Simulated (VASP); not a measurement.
Set up this calculation in VASP 6.6.1, as the native input.

```
Task                   : single point
Functional             : PBE
Potentials or basis    : VASP PAW PBE potentials, release 64 (Cd, Re, C)
Cutoff                 : 600 eV
k mesh                 : 4 × 4 × 4
Occupations            : gaussian, width 0.1 eV
Spin                   : collinear spin
Starting moments       : [0.0, 1.0, 1.0, 1.0, 0.0] μB
Dipole correction      : no
Further INCAR settings : ALGO = Normal; EDIFF = 1e-06; NBANDS = 30
```

The structure of CdRe3C lies in POSCAR:

```
CdRe3C
1.0
    4.1363243818      0.0000000000      0.0000000000
    0.0000000000      4.1363243818      0.0000000000
    0.0000000000      0.0000000000      4.1363243818
Cd Re C
1 3 1
Direct
    0.0000000000      0.0000000000      0.0000000000
    0.5000000000      0.0000000000      0.5000000000
    0.0000000000      0.5000000000      0.5000000000
    0.5000000000      0.5000000000      0.0000000000
    0.5000000000      0.5000000000      0.5000000000
```

The cell was generated, and may not be a known phase.

One way to write it, as run:

INCAR

```
  ALGO = Normal
  EDIFF = 1E-6
  ENCUT = 600
  GGA = PE
  GGA_COMPAT = F
  ISIF = 2
  ISMEAR = 0
  ISPIN = 2
  LASPH = T
  LCHARG = F
  LMAXMIX = 4
  LORBIT = 11
  LREAL = F
  LWAVE = F
  MAGMOM = 0 1 1 1 0
  NBANDS = 30
  NELM = 200
  PREC = Accurate
  SIGMA = 0.1
```

KPOINTS

```
k-points
0
Gamma
  4 4 4
```

Potentials or basis: VASP PAW PBE potentials, release 64 (Cd, Re, C).

Launch:

```sh
$ cat potpaw_PBE.64/Cd/POTCAR potpaw_PBE.64/Re/POTCAR potpaw_PBE.64/C/POTCAR > POTCAR
$ mpirun -np 1 vasp_std > vasp.out
```

Results of the run:

```json
{
 "Pressure": "1.4 GPa",
 "Net moment": "0.00 μB per cell",
 "Valence electrons inside the program's atomic spheres": "Cd 10.47; Re 5.96; C 2.52"
}
```

Caveat: the k points lie up to 0.38 Å⁻¹ apart.

It took 80 s on 1 thread of Intel Xeon 8481C, with other jobs on the host, peak memory 0.26 GiB.
